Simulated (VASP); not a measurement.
# FeS2 (Pa-3) in VASP: vibrations by perturbation theory with PBEsol

Aim: the vibrations by perturbation theory of FeS2 with PBEsol.

Everything below comes from runs of VASP 6.6.1. Logs are shortened: lines on timing, memory, paths and dates and some standing lists are left out, and cuts for length are marked.

## 1. The cell of the first run

Symmetry: Pa-3, No. 205, cubic system. The conventional cell has a = 5.324 Å, b = 5.324 Å, c = 5.324 Å, α = 90.00°, β = 90.00°, γ = 90.00°. Fe (site symmetry -3) has 6 S at 2.22 Å within 2.9 Å. Within 2.9 Å of S (site symmetry 3) lie 1 S at 2.18 Å and 3 Fe at 2.22 Å.

## 2. Vibrations by perturbation theory, PBEsol

The input, INCAR:

```
SYSTEM = FeS2
PREC = Accurate
ENCUT = 600
EDIFF = 1E-8
ISMEAR = 0
SIGMA = 0.01
LREAL = .False.
LASPH = .True.
NELM = 120
ALGO = Normal
ISIF = 2
LWAVE = .False.
LCHARG = .False.
GGA = PS
IBRION = 8
NSW = 1
LEPSILON = .True.
GGA_COMPAT = .False.
KPAR = 4
```

The input, KPOINTS:

```
regular mesh
0
Gamma
  4 4 4
  0 0 0
```

The input, POSCAR:

```
FeS2
1.0
    5.3238477267      0.0000000000      0.0000000000
    0.0000000000      5.3238477267      0.0000000000
    0.0000000000      0.0000000000      5.3238477267
Fe S
4 8
Direct
    0.0000000000      0.5000000000      0.5000000000
    0.5000000000      0.5000000000      0.0000000000
    0.5000000000      0.0000000000      0.5000000000
    0.0000000000      0.0000000000      0.0000000000
    0.3816789349      0.1183210651      0.8816789349
    0.1183210651      0.8816789349      0.3816789349
    0.8816789349      0.3816789349      0.1183210651
    0.6183210651      0.6183210651      0.6183210651
    0.3816789349      0.3816789349      0.3816789349
    0.1183210651      0.6183210651      0.8816789349
    0.8816789349      0.1183210651      0.6183210651
    0.6183210651      0.8816789349      0.1183210651
```

Potentials or basis: VASP PAW PBE potentials, release 64 (Fe, S).

Command:

```
$ cat potpaw_PBE.64/Fe/POTCAR potpaw_PBE.64/S/POTCAR > POTCAR
$ mpirun -np 4 vasp_std > vasp.out
```

OUTCAR:

```text
SYSTEM = FeS2
   PREC = Accurate
   ENCUT = 600
   EDIFF = 1E-8
   ISMEAR = 0
   LREAL = .False.
   LASPH = .True.
   NELM = 120
   ISIF = 2
   GGA = PS
   IBRION = 8
   NSW = 1
   LEPSILON = .True.

 ion  position               nearest neighbor table
   1  0.000  0.500  0.500-   6 2.22   7 2.22   8 2.22   9 2.22  10 2.22  11 2.22
   2  0.500  0.500  0.000-   5 2.22   7 2.22   8 2.22   9 2.22  10 2.22  12 2.22
   3  0.500  0.000  0.500-   5 2.22   6 2.22   8 2.22   9 2.22  11 2.22  12 2.22
   4  0.000  0.000  0.000-   5 2.22   6 2.22   7 2.22  10 2.22  11 2.22  12 2.22
   5  0.382  0.118  0.882-  12 2.18   3 2.22   4 2.22   2 2.22
   6  0.118  0.882  0.382-  11 2.18   3 2.22   4 2.22   1 2.22
   7  0.882  0.382  0.118-  10 2.18   2 2.22   4 2.22   1 2.22
   8  0.618  0.618  0.618-   9 2.18   2 2.22   3 2.22   1 2.22
   9  0.382  0.382  0.382-   8 2.18   2 2.22   3 2.22   1 2.22
  10  0.118  0.618  0.882-   7 2.18   2 2.22   4 2.22   1 2.22
  11  0.882  0.118  0.618-   6 2.18   3 2.22   4 2.22   1 2.22
  12  0.618  0.882  0.118-   5 2.18   3 2.22   4 2.22   2 2.22

  LATTYP: Found a simple cubic cell.
 ALAT       =     5.3238477267

  Lattice vectors:

 A1 = (   5.3238477267,   0.0000000000,   0.0000000000)
 A2 = (   0.0000000000,   5.3238477267,   0.0000000000)
 A3 = (   0.0000000000,   0.0000000000,   5.3238477267)

[... 940 lines left out ...]
  4Z    -0.055373    1.595132    0.875219    0.419264   -0.057356   -1.028017   -1.593354   -0.421545    0.922461   -0.842169   -0.843886  -18.912534    0.254484    0.247045    2.523834    0.632388   -0.372650    4.187175    0.210657    0.000157    2.616306   -0.061713   -0.010725   -0.255879   -0.061713   -0.010725   -0.255879    0.210657    0.000157    2.616306    0.632388   -0.372650    4.187175    0.254484    0.247045    2.523834
  5X    -0.243866    0.009242   -0.062326    2.521335    0.372219   -0.207261    2.606873    0.243915   -0.640679    4.191331    0.000735    0.256418  -15.506233   -0.097092    0.101170   -0.112829    0.367297   -0.097236    1.345461   -0.097481    0.056861    0.301032    0.064420   -0.361182   -0.609936   -0.161171    0.154793    0.153988    0.204651   -0.152769    2.564220   -0.160587    0.203392    2.788623   -0.746149    0.748818
  5Y     0.062326   -0.243866    0.009242   -0.256418    4.191331    0.000735    0.207261    2.521335    0.372219    0.640679    2.606873    0.243915   -0.101170  -15.506233   -0.097092    0.361182    0.301032    0.064420    0.097236   -0.112829    0.367297   -0.056861    1.345461   -0.097481    0.152769    0.153988    0.204651   -0.203392    2.564220   -0.160587   -0.154793   -0.609936   -0.161171   -0.748818    2.788623   -0.746149
  5Z    -0.009242    0.062326   -0.243866   -0.243915    0.640679    2.606873   -0.000735   -0.256418    4.191331   -0.372219    0.207261    2.521335    0.097092   -0.101170  -15.506233    0.097481   -0.056861    1.345461   -0.064420    0.361182    0.301032   -0.367297    0.097236   -0.112829    0.160587   -0.203392    2.564220    0.161171   -0.154793   -0.609936   -0.204651    0.152769    0.153988    0.746149   -0.748818    2.788623
  6X     2.521335    0.372219    0.207261   -0.243866    0.009242    0.062326    4.191331    0.000735   -0.256418    2.606873    0.243915    0.640679   -0.112829    0.367297    0.097236  -15.506233   -0.097092   -0.101170    0.301032    0.064420    0.361182    1.345461   -0.097481   -0.056861    0.153988    0.204651    0.152769   -0.609936   -0.161171   -0.154793    2.788623   -0.746149   -0.748818    2.564220   -0.160587   -0.203392
  6Y    -0.256418    4.191331   -0.000735    0.062326   -0.243866   -0.009242    0.640679    2.606873   -0.243915    0.207261    2.521335   -0.372219    0.361182    0.301032   -0.064420   -0.101170  -15.506233    0.097092   -0.056861    1.345461    0.097481    0.097236   -0.112829   -0.367297   -0.203392    2.564220    0.160587    0.152769    0.153988   -0.204651   -0.748818    2.788623    0.746149   -0.154793   -0.609936    0.161171
[... 5 lines left out ...]
  8Y    -0.640679    2.606873   -0.243915   -0.207261    2.521335   -0.372219    0.256418    4.191331   -0.000735   -0.062326   -0.243866   -0.009242    0.056861    1.345461    0.097481   -0.097236   -0.112829   -0.367297   -0.361182    0.301032   -0.064420    0.101170  -15.506233    0.097092    0.748818    2.788623    0.746149    0.154793   -0.609936    0.161171    0.203392    2.564220    0.160587   -0.152769    0.153988   -0.204651
  8Z    -0.372219   -0.207261    2.521335   -0.000735    0.256418    4.191331   -0.243915   -0.640679    2.606873   -0.009242   -0.062326   -0.243866   -0.367297   -0.097236   -0.112829   -0.064420   -0.361182    0.301032    0.097481    0.056861    1.345461    0.097092    0.101170  -15.506233    0.746149    0.748818    2.788623   -0.204651   -0.152769    0.153988    0.161171    0.154793   -0.609936    0.160587    0.203392    2.564220
  9X     4.191331   -0.000735    0.256418    2.606873   -0.243915   -0.640679    2.521335   -0.372219   -0.207261   -0.243866   -0.009242   -0.062326   -0.609936    0.161171    0.154793    0.153988   -0.204651   -0.152769    2.564220    0.160587    0.203392    2.788623    0.746149    0.748818  -15.506233    0.097092    0.101170   -0.112829   -0.367297   -0.097236    1.345461    0.097481    0.056861    0.301032   -0.064420   -0.361182
  9Y    -0.640679    2.606873   -0.243915   -0.207261    2.521335   -0.372219    0.256418    4.191331   -0.000735   -0.062326   -0.243866   -0.009242   -0.152769    0.153988   -0.204651    0.203392    2.564220    0.160587    0.154793   -0.609936    0.161171    0.748818    2.788623    0.746149    0.101170  -15.506233    0.097092   -0.361182    0.301032   -0.064420   -0.097236   -0.112829   -0.367297    0.056861    1.345461    0.097481
  9Z    -0.372219   -0.207261    2.521335   -0.000735    0.256418    4.191331   -0.243915   -0.640679    2.606873   -0.009242   -0.062326   -0.243866    0.160587    0.203392    2.564220    0.161171    0.154793   -0.609936   -0.204651   -0.152769    0.153988    0.746149    0.748818    2.788623    0.097092    0.101170  -15.506233    0.097481    0.056861    1.345461   -0.064420   -0.361182    0.301032   -0.367297   -0.097236   -0.112829
 10X     2.606873   -0.243915    0.640679    4.191331   -0.000735   -0.256418   -0.243866   -0.009242    0.062326    2.521335   -0.372219    0.207261    0.153988   -0.204651    0.152769   -0.609936    0.161171   -0.154793    2.788623    0.746149   -0.748818    2.564220    0.160587   -0.203392   -0.112829   -0.367297    0.097236  -15.506233    0.097092   -0.101170    0.301032   -0.064420    0.361182    1.345461    0.097481   -0.056861
 10Y    -0.207261    2.521335    0.372219   -0.640679    2.606873    0.243915   -0.062326   -0.243866    0.009242    0.256418    4.191331    0.000735    0.203392    2.564220   -0.160587   -0.152769    0.153988    0.204651    0.748818    2.788623   -0.746149    0.154793   -0.609936   -0.161171   -0.361182    0.301032    0.064420    0.101170  -15.506233   -0.097092    0.056861    1.345461   -0.097481   -0.097236   -0.112829    0.367297
 10Z     0.000735   -0.256418    4.191331    0.372219    0.207261    2.521335    0.009242    0.062326   -0.243866    0.243915    0.640679    2.606873   -0.161171   -0.154793   -0.609936   -0.160587   -0.203392    2.564220   -0.746149   -0.748818    2.788623    0.204651    0.152769    0.153988   -0.097481   -0.056861    1.345461   -0.097092   -0.101170  -15.506233    0.367297    0.097236   -0.112829    0.064420    0.361182    0.301032
 11X     2.521335    0.372219    0.207261   -0.243866    0.009242    0.062326    4.191331    0.000735   -0.256418    2.606873    0.243915    0.640679    2.564220   -0.160587   -0.203392    2.788623   -0.746149   -0.748818   -0.609936   -0.161171   -0.154793    0.153988    0.204651    0.152769    1.345461   -0.097481   -0.056861    0.301032    0.064420    0.361182  -15.506233   -0.097092   -0.101170   -0.112829    0.367297    0.097236
 11Y    -0.256418    4.191331   -0.000735    0.062326   -0.243866   -0.009242    0.640679    2.606873   -0.243915    0.207261    2.521335   -0.372219   -0.154793   -0.609936    0.161171   -0.748818    2.788623    0.746149    0.152769    0.153988   -0.204651   -0.203392    2.564220    0.160587    0.097236   -0.112829   -0.367297   -0.056861    1.345461    0.097481   -0.101170  -15.506233    0.097092    0.361182    0.301032   -0.064420
 11Z     0.243915   -0.640679    2.606873    0.009242   -0.062326   -0.243866    0.372219   -0.207261    2.521335    0.000735    0.256418    4.191331    0.204651   -0.152769    0.153988   -0.746149    0.748818    2.788623   -0.160587    0.203392    2.564220   -0.161171    0.154793   -0.609936    0.064420   -0.361182    0.301032    0.367297   -0.097236   -0.112829   -0.097092    0.101170  -15.506233   -0.097481    0.056861    1.345461
 12X    -0.243866    0.009242   -0.062326    2.521335    0.372219   -0.207261    2.606873    0.243915   -0.640679    4.191331    0.000735    0.256418    2.788623   -0.746149    0.748818    2.564220   -0.160587    0.203392    0.153988    0.204651   -0.152769   -0.609936   -0.161171    0.154793    0.301032    0.064420   -0.361182    1.345461   -0.097481    0.056861   -0.112829    0.367297   -0.097236  -15.506233   -0.097092    0.101170
 12Y     0.062326   -0.243866    0.009242   -0.256418    4.191331    0.000735    0.207261    2.521335    0.372219    0.640679    2.606873    0.243915   -0.748818    2.788623   -0.746149   -0.154793   -0.609936   -0.161171   -0.203392    2.564220   -0.160587    0.152769    0.153988    0.204651   -0.056861    1.345461   -0.097481    0.097236   -0.112829    0.367297    0.361182    0.301032    0.064420   -0.101170  -15.506233   -0.097092
 12Z    -0.009242    0.062326   -0.243866   -0.243915    0.640679    2.606873   -0.000735   -0.256418    4.191331   -0.372219    0.207261    2.521335    0.746149   -0.748818    2.788623   -0.204651    0.152769    0.153988    0.161171   -0.154793   -0.609936    0.160587   -0.203392    2.564220   -0.367297    0.097236   -0.112829   -0.064420    0.361182    0.301032    0.097481   -0.056861    1.345461    0.097092   -0.101170  -15.506233

 Eigenvectors and eigenvalues of the dynamical matrix
   1 f  =   13.337497 THz    83.801965 2PiTHz  444.891012 cm-1    55.159431 meV
   2 f  =   13.337497 THz    83.801965 2PiTHz  444.891012 cm-1    55.159431 meV
   3 f  =   13.337497 THz    83.801965 2PiTHz  444.891012 cm-1    55.159431 meV
   4 f  =   12.471458 THz    78.360484 2PiTHz  416.003075 cm-1    51.577785 meV
   5 f  =   12.471458 THz    78.360484 2PiTHz  416.003075 cm-1    51.577785 meV
   6 f  =   12.471458 THz    78.360484 2PiTHz  416.003075 cm-1    51.577785 meV
[... 25 lines left out ...]
  32 f  =    6.693514 THz    42.056586 2PiTHz  223.271581 cm-1    27.682135 meV
  33 f  =    6.659554 THz    41.843214 2PiTHz  222.138822 cm-1    27.541691 meV
  34 f/i=    0.002205 THz     0.013857 2PiTHz    0.073566 cm-1     0.009121 meV
  35 f/i=    0.002205 THz     0.013857 2PiTHz    0.073566 cm-1     0.009121 meV
  36 f/i=    0.002205 THz     0.013857 2PiTHz    0.073566 cm-1     0.009121 meV

 MACROSCOPIC STATIC DIELECTRIC TENSOR IONIC CONTRIBUTION
 ------------------------------------------------------
           7.366874     0.000000    -0.000000
           0.000000     7.366874     0.000000
          -0.000000     0.000000     7.366874
 ------------------------------------------------------

 ELASTIC MODULI CONTR FROM IONIC RELAXATION (kBar)
 Direction    XX          YY          ZZ          XY          YZ          ZX
 --------------------------------------------------------------------------------
 XX         -50.2851     19.5787     19.5787      0.0000      0.0000     -0.0000
 YY          19.5787    -50.2851     19.5787     -0.0000     -0.0000     -0.0000
 ZZ          19.5787     19.5787    -50.2851      0.0000     -0.0000      0.0000
 XY           0.0000     -0.0000     -0.0000    -63.2284     -0.0000      0.0000
 YZ           0.0000     -0.0000     -0.0000     -0.0000    -63.2284     -0.0000
 ZX          -0.0000     -0.0000      0.0000     -0.0000     -0.0000    -63.2284
 --------------------------------------------------------------------------------

 PIEZOELECTRIC TENSOR IONIC CONTR  for field in x, y, z        (C/m^2)
          XX          YY          ZZ          XY          YZ          ZX
  --------------------------------------------------------------------------------
  x     0.00000    -0.00000     0.00000     0.00000     0.00000    -0.00000
  y    -0.00000    -0.00000     0.00000    -0.00000    -0.00000    -0.00000
  z     0.00000    -0.00000    -0.00000     0.00000    -0.00000     0.00000
```

Run time: 13 min. Hardware: 4 MPI ranks of AMD EPYC 9R45 (Zen 5), shared host; peak memory 0.88 GiB.

Results:

* Electronic dielectric tensor (diagonal): 20.70
* Born charges (mean of the diagonal): Fe -5.19; S +2.59 e
* Highest phonon frequency at Γ, LO-TO splitting left out: 445 cm⁻¹

Phonon frequencies in cm⁻¹ (negative: imaginary):
```
              q point                                                                                                                                frequencies
(0.000, 0.000, 0.000)  0 0 0 222 223 223 223 250 250 310 310 310 343 353 353 361 361 361 365 365 365 376 384 384 384 393 393 403 403 403 416 416 416 445 445 445
```

Electronic dielectric tensor:
```
20.70  0.00  0.00
 0.00 20.70  0.00
 0.00  0.00 20.70
```

Born effective charge tensors (e):
atom 1, Fe
```
-5.19  0.48 -0.02
 0.02 -5.19  0.48
-0.48  0.02 -5.19
```
atom 2, Fe
```
-5.19  0.48  0.02
 0.02 -5.19 -0.48
 0.48 -0.02 -5.19
```
atom 3, Fe
```
-5.19 -0.48  0.02
-0.02 -5.19  0.48
 0.48  0.02 -5.19
```
atom 4, Fe
```
-5.19 -0.48 -0.02
-0.02 -5.19 -0.48
-0.48 -0.02 -5.19
```
atom 5, S
```
 2.59 -0.11  0.00
 0.00  2.59 -0.11
 0.11  0.00  2.59
```
atom 6, S
```
 2.59 -0.11  0.00
 0.00  2.59  0.11
-0.11  0.00  2.59
```
atom 7, S
```
 2.59  0.11  0.00
 0.00  2.59 -0.11
-0.11  0.00  2.59
```
atom 8, S
```
2.59 0.11 0.00
0.00 2.59 0.11
0.11 0.00 2.59
```
atom 9, S
```
2.59 0.11 0.00
0.00 2.59 0.11
0.11 0.00 2.59
```
atom 10, S
```
 2.59  0.11  0.00
 0.00  2.59 -0.11
-0.11  0.00  2.59
```
atom 11, S
```
 2.59 -0.11  0.00
 0.00  2.59  0.11
-0.11  0.00  2.59
```
atom 12, S
```
 2.59 -0.11  0.00
 0.00  2.59 -0.11
 0.11  0.00  2.59
```

Caveat: the run has no spin polarisation.
